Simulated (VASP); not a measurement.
# Zn16N (a cell with a defect) in VASP: single point with PBE

Aim: the single point of Zn16N (a cell with a defect) with PBE.

Program: VASP 6.6.1. These are calculated values, not measurements. Logs are shortened: lines on timing, memory, paths and dates and some standing lists are left out, and cuts for length are marked.

## 1. The cell of the first run

The cell holds a defect, 17 atoms: a = 6.805 Å, b = 6.805 Å, c = 6.805 Å, α = 109.47°, β = 109.47°, γ = 109.47°.

## 2. Single point, PBE

File INCAR:

```
ALGO     = Normal         # electronic algorithm
EDIFF    = 1E-6           # SCF threshold, eV
ENCUT    = 520            # plane-wave cutoff, eV
GGA      = PE             # functional
ISIF     = 2              # what is computed and relaxed
ISMEAR   = 0              # smearing method
LASPH    = T              # aspherical terms in the spheres
LCHARG   = T              # write CHGCAR
LELF     = T              # ELF
LREAL    = Auto         
LVHAR    = T            
LWAVE    = F              # write WAVECAR
NBANDS   = 112            # bands
NELM     = 100            # most SCF steps
PREC     = Accurate       # precision mode
SIGMA    = 0.1            # smearing width, eV
```

File KPOINTS:

```
Automatic mesh
0
Gamma
  4 4 4
  0.5 0.5 0.5
```

File POSCAR:

```
Zn16N
1.0
    3.9288069991      3.9288069991      3.9288069991
   -3.9288069991      3.9288069991     -3.9288069991
   -3.9288069991     -3.9288069991      3.9288069991
Zn N
16 1
Direct
    0.0164805754      0.0002106237      0.0173020716
    0.0000003818      0.7499608662      0.2499489031
    0.2499700291      0.7500317528     -0.0000379250
    0.0000622326      0.4999716200      0.5000786499
    0.2508402679      0.5006584697      0.2504092210
    0.4999538029      0.4999661476     -0.0000220169
    0.0160747270      0.2664699488      0.7506816957
    0.2500406613      0.2500283165      0.4999468033
    0.4998390098      0.2498193473      0.2499402491
    0.7498174384      0.2675907725      0.0180427545
    0.2486361637     -0.0001406279      0.7495601084
    0.4834085768      0.0002079512      0.4842497991
    0.7501011123     -0.0001711716      0.2515180818
    0.4829378232      0.7333296089      0.7506507702
    0.7498090389      0.7342875333      0.4847807491
    0.7500512244      0.5001326103      0.7496512302
    0.7493758285      0.0011577306     -0.2473627491
```

Potentials or basis: VASP PAW PBE potentials, release 64 (Zn, N).

The run is started by

```sh
$ cat potpaw_PBE.64/Zn/POTCAR potpaw_PBE.64/N/POTCAR > POTCAR
$ mpirun -np 1 vasp_std > vasp.out
```

OUTCAR:

```text
EDIFF = 1E-6
   ENCUT = 520
   GGA = PE
   ISIF = 2
   ISMEAR = 0
   LASPH = T
   LREAL = Auto
   NELM = 100
   PREC = Accurate

 ion  position               nearest neighbor table
   1  0.016  0.000  0.017-  17 2.09   8 2.68   2 2.68   9 2.69   3 2.69  11 2.78  16 2.78   5 2.78
                            13 2.78  15 2.96   7 2.96  14 2.96  10 2.97
   2  0.000  0.750  0.250-  10 2.68   1 2.68  12 2.69  15 2.70  11 2.78  13 2.78   3 2.78   6 2.78
                             8 2.78   4 2.78   5 2.78  16 2.78
   3  0.250  0.750  1.000-  14 2.68   7 2.69   1 2.69  12 2.69   9 2.78   5 2.78   4 2.78  16 2.78
                             2 2.78   6 2.78  13 2.78  11 2.78
   4  0.000  0.500  0.500-  10 2.68  14 2.68   7 2.69  15 2.69  16 2.78   3 2.78  11 2.78   8 2.78
                             2 2.78  13 2.78   9 2.78   5 2.78
   5  0.251  0.501  0.250-  15 2.78   6 2.78   3 2.78   9 2.78  12 2.78   2 2.78   8 2.78   7 2.78
                             4 2.78  14 2.78   1 2.78  10 2.79
   6  0.500  0.500  1.000-  10 2.68  14 2.68   7 2.69  15 2.70   5 2.78  13 2.78   8 2.78   2 2.78
                             3 2.78  11 2.78   9 2.78  16 2.78
   7  0.016  0.266  0.751-  17 2.10   3 2.69   6 2.69   4 2.69   8 2.69  11 2.78  13 2.78  16 2.78
                             5 2.78  15 2.96  12 2.96   1 2.96  10 2.96
   8  0.250  0.250  0.500-   1 2.68  12 2.69  14 2.69   7 2.69  11 2.78   9 2.78   4 2.78  13 2.78
                            16 2.78   6 2.78   2 2.78   5 2.78
   9  0.500  0.250  0.250-  10 2.68   1 2.69  12 2.69  15 2.69  16 2.78   3 2.78   8 2.78   5 2.78
                             6 2.78   4 2.78  13 2.78  11 2.78
  10  0.750  0.268  0.018-  17 2.09   9 2.68   4 2.68   6 2.68   2 2.68  16 2.79   5 2.79  11 2.79
                            13 2.79   7 2.96  12 2.97   1 2.97  14 2.97
  11  0.249  1.000  0.750-  15 2.77   2 2.78   7 2.78   8 2.78   4 2.78   6 2.78   3 2.78   9 2.78
                             1 2.78  12 2.78  14 2.79  10 2.79
  12  0.483  0.000  0.484-  17 2.10   8 2.69   2 2.69   9 2.69   3 2.69  13 2.78   5 2.78  16 2.78
                            11 2.78  15 2.96   7 2.96  14 2.96  10 2.97
  13  0.750  1.000  0.252-  15 2.77   7 2.78   2 2.78   6 2.78   8 2.78  12 2.78   3 2.78   4 2.78
                             9 2.78   1 2.78  14 2.79  10 2.79
  14  0.483  0.733  0.751-  17 2.09   3 2.68   6 2.68   4 2.68   8 2.69   5 2.78  16 2.78  11 2.79
                            13 2.79  15 2.96  12 2.96   1 2.96  10 2.97
  15  0.750  0.734  0.485-  17 2.10   9 2.69   4 2.69   6 2.70   2 2.70  13 2.77  11 2.77   5 2.78
                            16 2.78   7 2.96  12 2.96   1 2.96  14 2.96
  16  0.750  0.500  0.750-  15 2.78   4 2.78   9 2.78   3 2.78   8 2.78   7 2.78   2 2.78   6 2.78
                            12 2.78   1 2.78  14 2.78  10 2.79
  17  0.749  0.001  0.753-  10 2.09  14 2.09   1 2.09  12 2.10   7 2.10  15 2.10

  LATTYP: Found a body centered cubic cell.
 ALAT       =     7.8576139982

  Lattice vectors:

 A1 = (   3.9288069991,   3.9288069991,   3.9288069991)
 A2 = (  -3.9288069991,   3.9288069991,  -3.9288069991)
 A3 = (  -3.9288069991,  -3.9288069991,   3.9288069991)

Analysis of symmetry for initial positions (statically):
[... 176 lines left out ...]
  volume/ion in A,a.u.               =      14.27        96.29
  Fermi-wavevector in a.u.,A,eV,Ry     =   1.527389  2.886346 31.741249  2.332916
  Thomas-Fermi vector in A             =   2.635292
   LORBIT       =      0    0 simple, 1 ext, 2 COOP (PROOUT), +10 PAW based schemes
   GGA     = PE    functional components
   LHFCALC =     F    Hartree Fock is set to
   AEXX    =    0.0000 exact exchange contribution
   IVDW    =     0    specifies the selected vdW correction
   LEPSILON=     F    determine dielectric tensor
   LRPA    =     F    only Hartree local field effects (RPA)
 non-spin polarized calculation
 Gauss-broadening in eV      SIGMA  =   0.10
  energy-cutoff  :      520.00
  volume of cell :      242.57
 maximum number of plane-waves:      6564
 NGX is ok and might be reduce to    54

 number of electron     197.0000023 magnetization

 Free energy of the ion-electron system (eV)
  ---------------------------------------------------
  ext. energy  EPLUGINS =         0.00000000
  ---------------------------------------------------
  free energy    TOTEN  =       -24.08016284 eV

  energy without entropy =      -24.05087360  energy(sigma->0) =      -24.06551822

 E-fermi :   3.3845     XC(G=0): -11.7361

 val. band max:        3.3428323558   @ k =   0.1250   0.3750  -0.3750
 cond. band min:       3.4743914677   @ k =   0.1250  -0.1250   0.1250
 fundamental gap:      0.1315591119
 Fermi energy:         3.3844899199

 k-point     1 :       0.1250    0.1250    0.1250
  band No.  band energies     occupation
      1     -12.0451      2.00000
      2      -6.4057      2.00000
      3      -5.1572      2.00000
      4      -5.1567      2.00000
      5      -5.0579      2.00000
      6      -4.8662      2.00000
[... 2701 lines left out ...]
    109       6.7331      0.00000
    110       7.7196      0.00000

 [... further k-points ...]

 [bands above 110 left out]

------------------------ aborting loop because EDIFF is reached ----------------------------------------

  FORCE on cell =-STRESS in cart. coord.  units (eV):
  Direction    XX          YY          ZZ          XY          YZ          ZX
  --------------------------------------------------------------------------------------
  -------------------------------------------------------------------------------------
  Total        5.8800661      5.8835805      5.8846292      0.0011702      0.0002011      0.0002519
  in kB       38.8374509     38.8606628     38.8675896      0.0077288      0.0013284      0.0016637
  external PRESSURE =      38.8552344 kB  Pullay stress =       0.0000000 kB

 VOLUME and BASIS-vectors are now :
 -----------------------------------------------------------------------------
  energy-cutoff  :      520.00
  volume of cell :      242.57
      direct lattice vectors                 reciprocal lattice vectors
     3.928806999  3.928806999  3.928806999     0.000000000  0.127265096  0.127265096
    -3.928806999  3.928806999 -3.928806999    -0.127265096  0.127265096  0.000000000
    -3.928806999 -3.928806999  3.928806999    -0.127265096  0.000000000  0.127265096

 POSITION                                       TOTAL-FORCE (eV/Angst)
 -----------------------------------------------------------------------------------
     -0.00405     -0.00240      0.13190        -0.000586      0.000211      0.027099
     -3.92845      1.96445     -1.96445        -0.002406     -0.002542      0.000298
     -5.89330      0.00016      1.96401        -0.002723     -0.001267      0.001158
     -3.92876     -0.00018      0.00066        -0.001566     -0.001151     -0.001171
     -1.96530      1.96868      0.00232        -0.001342     -0.004417     -0.001261
     -3.92877     -0.00023      3.92867        -0.001890     -0.000718      0.001202
[... 9 lines left out ...]
     -1.96335      1.96650      3.92712        -0.002914     -0.002926      0.001789
     -0.01736     -0.00826      5.89657         0.010912      0.003633     -0.001194
 -----------------------------------------------------------------------------------
    total drift:                                0.000055      0.000886      0.000955

  FREE ENERGIE OF THE ION-ELECTRON SYSTEM (eV)
  ---------------------------------------------------
  free  energy   TOTEN  =       -24.0801628435 eV

  energy  without entropy=      -24.0508736025  energy(sigma->0) =      -24.06551822
```

stdout:

```text
POSCAR found type information on POSCAR ZnN
 POSCAR found :  2 types and      17 ions
 scaLAPACK will be used
 LDA part: xc-table for (Slater+PW92), standard interpolation
 POSCAR, INCAR and KPOINTS ok, starting setup
 FFT: planning ... GRIDC
 FFT: planning ... GRID_SOFT
 FFT: planning ... GRID
 WAVECAR not read
 entering main loop
```

Wall time 28 min (1 thread of AMD EPYC 9R45 (Zen 5), shared host); peak memory 0.71 GiB.

Results:

```yaml
Free_energy: -24.0802 eV
Pressure: 3.9 GPa
Largest_force: 0.030 eV/Å
Band_gap_on_the_k_mesh: zero (an odd number of electrons rules out a gap without spin polarisation)
```

Forces in eV/Å, atoms in the order of the input:
```
Zn  -0.001  0.000  0.027
Zn  -0.002 -0.003  0.000
Zn  -0.003 -0.001  0.001
Zn  -0.002 -0.001 -0.001
Zn  -0.001 -0.004 -0.001
Zn  -0.002 -0.001  0.001
Zn   0.000  0.030 -0.001
Zn  -0.004 -0.002  0.000
Zn  -0.002  0.001  0.001
Zn  -0.022  0.000  0.000
Zn   0.000  0.002  0.006
Zn   0.000  0.000 -0.029
Zn   0.001  0.003 -0.005
Zn  -0.001 -0.024  0.000
Zn   0.030  0.000 -0.001
Zn  -0.003 -0.003  0.002
N    0.011  0.004 -0.001
```

Levels at points of the mesh, in eV from the Fermi level:
| k point | band 97 | band 98 | band 99 | band 100 | band 101 | band 102 |
| --- | --- | --- | --- | --- | --- | --- |
| (0.12, 0.12, 0.12) | -1.09 | -0.12 | -0.12 | 0.96 | 0.96 | 1.01 |

The gap in the log of VASP goes by the Fermi energy; the results here count the filled bands.